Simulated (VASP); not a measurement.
Crystal: CsSnBr3.

```
Cs Sn Br
1.0
    11.50000    0.00000    0.00000
     0.00000   11.50000    0.00000
     0.00000    0.00000   11.50000
Cs Sn Br
8 8 24
Cartesian
  0.0000 0.0000 0.0000
  0.0000 0.0000 5.7500
  0.0000 5.7500 0.0000
  0.0000 5.7500 5.7500
  5.7500 0.0000 0.0000
  5.7500 0.0000 5.7500
  5.7500 5.7500 0.0000
  5.7500 5.7500 5.7500
  2.8750 2.8750 2.8750
  2.8750 2.8750 8.6250
  2.8750 8.6250 2.8750
  2.8750 8.6250 8.6250
  8.6250 2.8750 2.8750
  8.6250 2.8750 8.6250
  8.6250 8.6250 2.8750
  8.6250 8.6250 8.6250
  2.8750 2.8750 0.0000
  2.8750 2.8750 5.7500
  2.8750 8.6250 0.0000
  2.8750 8.6250 5.7500
  8.6250 2.8750 0.0000
  8.6250 2.8750 5.7500
  8.6250 8.6250 0.0000
  8.6250 8.6250 5.7500
  0.0000 2.8750 2.8750
  0.0000 2.8750 8.6250
  0.0000 8.6250 2.8750
  0.0000 8.6250 8.6250
  5.7500 2.8750 2.8750
  5.7500 2.8750 8.6250
  5.7500 8.6250 2.8750
  5.7500 8.6250 8.6250
  2.8750 0.0000 2.8750
  2.8750 0.0000 8.6250
  2.8750 5.7500 2.8750
  2.8750 5.7500 8.6250
  8.6250 0.0000 2.8750
  8.6250 0.0000 8.6250
  8.6250 5.7500 2.8750
  8.6250 5.7500 8.6250
```

Base run:

| Property | Result |
| --- | --- |
| Program | VASP 6.6.1 |
| Functional | PBEsol |
| Potentials or basis | VASP PAW PBE potentials, release 64 (Cs_sv, Sn_d, Br) |
| Cutoff | 500 eV |
| k mesh | 1 × 1 × 1, shifted |
| Occupations | fermi-dirac, width 0.05 eV |
| Spin | no spin polarisation |

Its results: band gap on the k mesh 2.29 eV; pressure 0.0 GPa.

Task: The run is repeated on the same cell with these changes: functional from PBEsol to r2SCAN; cutoff from 500 eV to 550 eV. What comes out?

Result: Band gap on the k mesh 2.50 eV; pressure 0.8 GPa.

Caveats: the PAW data sets were made with another functional, which shifts forces and pressure a little; spin-orbit coupling is left out, which moves the levels of the heavy elements; a shifted mesh leaves out Γ, where band edges can lie.

A k mesh can miss the band edges.

Wall time of the runs with 40 atoms in the input: PBEsol single point, 27 min on one MPI rank of virtual AMD Turin; r2SCAN single point, 33 min on 4 MPI ranks of Intel Xeon Platinum 8259CL (Skylake/Cascade Lake). Launch command of the longer: `mpirun -np 4 vasp_std > vasp.out`. This isn't a like-for-like benchmark. The hosts were shared with other jobs.
